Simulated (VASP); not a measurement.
A run of VASP 6.6.1:

File INCAR:

```
ALGO     = Normal         # electronic algorithm
EDIFF    = 1E-6           # SCF threshold, eV
ENCUT    = 600            # plane-wave cutoff, eV
GGA      = CA             # functional
GGA_COMPAT= F            
ISIF     = 2              # what is computed and relaxed
ISMEAR   = 0              # smearing method
LASPH    = T              # aspherical terms in the spheres
LCHARG   = F              # write CHGCAR
LREAL    = F              # projectors in reciprocal space
LWAVE    = F              # write WAVECAR
NBANDS   = 35             # bands
NELM     = 120            # most SCF steps
PREC     = Accurate       # precision mode
SIGMA    = 0.02           # smearing width, eV
```

Contents of KPOINTS:

```
k-points
0
Gamma
  6 6 6
```

Contents of POSCAR:

```
Al2O3
1.0
    2.3646088915      1.3652075635      4.2972673321
   -2.3646088915      1.3652075635      4.2972673321
    0.0000000000     -2.7304151766      4.2972673164
Al O
4 6
Direct
    0.3520242487      0.3520242487      0.3520242487
    0.1479757513      0.1479757513      0.1479757513
    0.6479757513      0.6479757513      0.6479757513
    0.8520242487      0.8520242487      0.8520242487
    0.5558594555      0.9441405445      0.2500000000
    0.2500000000      0.5558594555      0.9441405445
    0.9441405445      0.2500000000      0.5558594555
    0.4441405445      0.0558594555      0.7500000000
    0.7500000000      0.4441405445      0.0558594555
    0.0558594555      0.7500000000      0.4441405445
```

Potentials or basis: VASP PAW LDA potentials, release 64 (Al, O).

Run with:

```console
$ cat potpaw_LDA.64/Al/POTCAR potpaw_LDA.64/O/POTCAR > POTCAR
$ mpirun -np 1 vasp_std > vasp.out
```

Hardware: 1 thread of Intel(R) Xeon(R) Processor (Emerald Rapids), with other jobs on the host.

Task: Estimate the wall time of this run.

Result: Run time: 2.2 min on 1 thread of Intel(R) Xeon(R) Processor (Emerald Rapids) (shared host), peak memory 0.25 GiB. Counts: scf iterations 12, k points 32.
